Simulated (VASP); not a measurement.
Wanted: the native input for a VASP 6.6.1 run.

- Task: relaxation of cell and atoms
- Functional: PBE
- Potentials or basis: VASP PAW PBE potentials, release 64 (Cu, Ni, Au)
- Cutoff: 600 eV
- k mesh: 18 × 18 × 8
- Occupations: gaussian, width 0.1 eV
- Spin: no spin polarisation
- Dipole correction: no
- Further INCAR settings: ALGO = Normal; EDIFF = 1e-07; IBRION = 2; EDIFFG = -0.01; NSW = 80; ISIF = 3

The structure of CuNiAu lies in POSCAR:

```
CuNiAu
1.0
    2.7458229106      0.0000000000      0.0000000000
   -1.3729114553      2.3779523948      0.0000000000
    0.0000000000      0.0000000000      6.3409791168
Cu Ni Au
1 1 1
Direct
    0.0000000000      0.0000000000      0.3509230000
    0.6666666667      0.3333333333      0.6512210000
    0.3333333333      0.6666666667      0.9978560000
```

One way to write it, as run:

INCAR

```
SYSTEM = CuNiAu
  PREC = Accurate
  ENCUT = 600
  EDIFF = 1E-7
  ISMEAR = 0
  SIGMA = 0.1
  LREAL = .False.
  LASPH = .True.
  NELM = 120
  ALGO = Normal
  ISIF = 3
  LWAVE = .False.
  LCHARG = .False.
  GGA = PE
  IBRION = 2
  NSW = 80
  EDIFFG = -0.01
  GGA_COMPAT = .False.
  NELMIN = 4
```

KPOINTS

```
Automatic mesh
0
Gamma
  18 18 8
  0 0 0
```

Potentials or basis: VASP PAW PBE potentials, release 64 (Cu, Ni, Au).

The run is started by

```bash
$ cat potpaw_PBE.64/Cu/POTCAR potpaw_PBE.64/Ni/POTCAR potpaw_PBE.64/Au/POTCAR > POTCAR
$ mpirun -np 1 vasp_std > vasp.out
```

It gave:

```json
{
  "Relaxed volume": "13.90 Å³/atom",
  "Relaxed cell": "a = 2.751 Å, b = 2.751 Å, c = 6.367 Å, α = 90.00°, β = 90.00°, γ = 120.00°",
  "Space group after relaxing (to 0.1 Å)": "P3m1 (No. 156)",
  "Energy gained by relaxing": "0.4 meV/atom",
  "Ionic steps": "4",
  "Pressure after relaxing": "-0.1 GPa",
  "Largest force after relaxing": "0.008 eV/Å",
  "Band gap on the k mesh": "zero (bands 16 and 17 overlap by 3.75 eV)"
}
```

Caveat: spin-orbit coupling is left out, which moves the levels of the heavy elements.

Wall time 17 min on 1 thread of Oxide Virtual Turin-like Processor (shared host), peak memory 0.43 GiB.
